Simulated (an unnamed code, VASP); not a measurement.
PbSe: VASP beside the unnamed code

File INCAR:

```
SYSTEM = PbSe
ALGO = Normal
EDIFF = 1E-6
ENCUT = 520
GGA = PE
ISIF = 2
ISMEAR = 0
IVDW = 12
LASPH = .True.
LCHARG = .False.
LREAL = .False.
LWAVE = .False.
NBANDS = 17
NELM = 100
PREC = Accurate
SIGMA = 0.03
```

The input KPOINTS:

```
k-points
0
Gamma
  10 10 10
  0 0 0
```

POSCAR

```
PbSe
1.0
   -0.0843449018      2.7297077303      3.0670873374
    2.7297077303     -0.0843449018      3.0670873374
    2.6453628285      2.6453628285      0.0000000000
Pb Se
1 1
Direct
    0.0000000000      0.0000000000      0.0000000000
    0.5000000000      0.5000000000      0.5000000000
```

Input for the unnamed code:

```yaml
crystal:
  lattice:
    - [-0.0843449018, 2.7297077303, 3.0670873374]
    - [2.7297077303, -0.0843449018, 3.0670873374]
    - [2.6453628285, 2.6453628285, 0.0]
  atoms:
    - { symbol: Pb, position: [0.0, 0.0, 0.0] }
    - { symbol: Se, position: [0.5, 0.5, 0.5] }
basis:
  ecutwfc: 420
kpoints:
  mp_grid: { grid: [10, 10, 10] }
hamiltonian:
  xc: pbe
  dispersion: d3bj
scf:
  occupations: { method: gaussian, width: 0.03 }
output:
  forces: true
  stress: true
  eigenvalues: true
```

Change from the starting cell: engineering shear strain xy -0.0550, equal normal strain along x and y -0.1100.

Alike in both runs: task single point; functional PBE; dispersion D3(BJ); k mesh 10 × 10 × 10; occupations gaussian, width 0.03 eV; no spin polarisation.

|  | VASP | unnamed code |
| --- | --- | --- |
| version | VASP 6.6.1 | unnamed code |
| potentials or method | VASP PAW PBE potentials, release 64 (Pb_d, Se) | scalar-relativistic, plane waves, PAW |
| plane-wave cutoff (eV) | 520 | 420 |
| valence electrons in the cell | 20 | 30 |

|  | VASP | unnamed code | unnamed code less VASP |
| --- | --- | --- | --- |
| gap on the k mesh at the Fermi level (eV) | none | none | - |
| pressure (GPa) | 22.9 | 22.8 | -0.04 |
| traceless stress, the component that is largest in VASP (GPa) | -20.13 | -20.08 | +0.046 |

A gap of «none» marks a metal or a gap that the smearing closes. VASP's potentials hold 20 valence electrons a cell and the unnamed code's 30, so a difference there can come from the potentials and not from the codes.

Spin-orbit coupling is off throughout.

How long it took:

|  | VASP | unnamed code |
| --- | --- | --- |
| wall time | not given | 4.3 s |
| run on | 1 core | 1 thread |
| processor | Intel Xeon 6975P-C (Granite Rapids) | Intel Xeon Platinum 8559C (Emerald Rapids) |
| launch command | `mpirun -np 1 vasp_std > vasp.out` | `dft run input.yaml --threads 1 --pin off --max-ram 2048MiB --backend cpu --events-out ev --progress --plain --runs-dir out` |

Each time is that of a single run on a shared host, so it is rough. A run may also have computed things that aren't shown. The unnamed code was a development build.
